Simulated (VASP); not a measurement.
Here is a VASP 6.6.1 calculation.

File INCAR:

```
PREC = Accurate ; ENCUT = 600
EDIFF = 1E-6 ; ISMEAR = -1
SIGMA = 0.03 ; LREAL = False
LASPH = True ; NELM = 120
ALGO = Normal ; ISIF = 2
LWAVE = False ; LCHARG = True
GGA = PS ; LELF = True
LVHAR = True ; NBANDS = 35
GGA_COMPAT = False
```

The input KPOINTS:

```
regular mesh
0
Gamma
  6 6 6
```

The input POSCAR:

```
Al2O3
1.0
    4.1342197960     -2.3868667878      0.0182116201
    4.1342197960      2.3868667878      0.0182116201
   -2.7752332991      0.0000000000      4.3261958460
Al O
4 6
Direct
    0.1479083752      0.6479259020      0.9437688832
    0.3520740980      0.8520916248      0.5562311168
    0.8520916248      0.3520740980      0.0562311168
    0.6479259020      0.1479083752      0.4437688832
    0.9441506339      0.0558493661      0.2500000000
    0.0558493661      0.9441506339      0.7500000000
    0.4441392798      0.2500004017      0.7500129126
    0.5558607202      0.7499995983      0.2499870874
    0.2500004017      0.4441392798      0.2500129126
    0.7499995983      0.5558607202      0.7499870874
```

Potentials or basis: VASP PAW PBE potentials, release 64 (Al, O).

Command:

```bash
$ cat potpaw_PBE.64/Al/POTCAR potpaw_PBE.64/O/POTCAR > POTCAR
$ mpirun -np 1 vasp_std > vasp.out
```

Estimate the pressure.

-0.2 GPa.

Predict the largest force.

0.007 eV/Å.

Predict the band gap on the k mesh.

6.04 eV.

Stress tensor (GPa, compression positive):
```
-0.19  0.00  0.00
 0.00 -0.19  0.00
 0.00  0.00 -0.29
```

Caveat: the PAW data sets were made with another functional, which shifts forces and pressure a little. A k mesh can miss the band edges.

Cost: the PBEsol single point behind this (10 atoms in its input) needed 3.7 min of wall time on one MPI rank of virtual AMD Turin. The host was shared with other jobs.
